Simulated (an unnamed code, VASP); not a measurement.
## Two plane-wave programs on TlGaPtC6N6

```
Tl Ga Pt C N
1.0
     0.00000    5.51188    5.51188
     5.51188    0.00000    5.51188
     5.51188    5.51188    0.00000
Tl Ga Pt C N
1 1 1 6 6
Cartesian
  2.7559 2.7559 2.7559
  0.0000 0.0000 0.0000
  5.5119 5.5119 5.5119
  2.1362 5.5119 5.5119
  5.5119 8.8875 5.5119
  5.5119 5.5119 8.8875
  8.8875 5.5119 5.5119
  5.5119 2.1362 5.5119
  5.5119 5.5119 2.1362
  3.3035 5.5119 5.5119
  5.5119 7.7203 5.5119
  5.5119 5.5119 7.7203
  7.7203 5.5119 5.5119
  5.5119 3.3035 5.5119
  5.5119 5.5119 3.3035
```

Alike in both runs: functional PBE; k mesh 4 × 4 × 4; occupations gaussian, width 0.02 eV; collinear spin.

The unnamed code relaxed the structure, and its values are those at the end. VASP's run is a single point on that final structure, the one shown.

|  | VASP | unnamed code |
| --- | --- | --- |
| version | VASP 6.6.1 | unnamed code |
| potentials or method | VASP PAW PBE potentials, release 64 (Tl_d, Ga_d, Pt, C, N) | scalar-relativistic, plane waves, PAW |
| plane-wave cutoff (eV) | 520 | 420 |
| valence electrons in the cell | 90 | 98 |

|  | VASP | unnamed code | unnamed code less VASP |
| --- | --- | --- | --- |
| gap on the k mesh at the Fermi level (eV) | 0.86 | 0.88 | +0.018 |
| least direct gap on the mesh (eV) | 0.86 | 0.88 | +0.018 |
| pressure (GPa) | 0.3 | 0.0 | -0.32 |
| rms of the force components (eV/Å) | 0.218 | 0.000 | -0.2174 |
| net moment per atom (μB) | 0.13 | 0.13 | 0.000 |
| size of the moment on the site where the two differ most (μB) | 1.39 | 1.24 | -0.144 |

Site moments also hang on the region over which each program counts them. One of these differences is far larger than is usual between the two programs; its cause wasn't traced. The functional is the same, so the differences come from potentials, cutoffs and numerics. VASP's potentials hold 90 valence electrons a cell and the unnamed code's 98, so a difference there can come from the potentials and not from the codes. The unnamed code's warnings: xc potential rough in thin density.

Spin-orbit coupling is off throughout. Noted on VASP's run: the standard files for N, O and F lose accuracy on very short bonds.

Run times:

|  | unnamed code | VASP |
| --- | --- | --- |
| wall time | 142 s | not given |
| run on | 1 thread | 1 core |
| processor | AMD EPYC 7B13 (Zen 3) | Intel Xeon Platinum 8488C (Sapphire Rapids) |
| launch command | `dft run input.yaml --threads 1 --pin off --max-ram 2560MiB --backend cpu --events-out ev --progress --plain --runs-dir out` | `mpirun -np 1 vasp_std > vasp.out` |

Each run was timed once on a host shared with other jobs, which can slow it. The unnamed code's time covers its whole relaxation, of 4 steps. The unnamed code was a development build. These times show the scale of the cost.
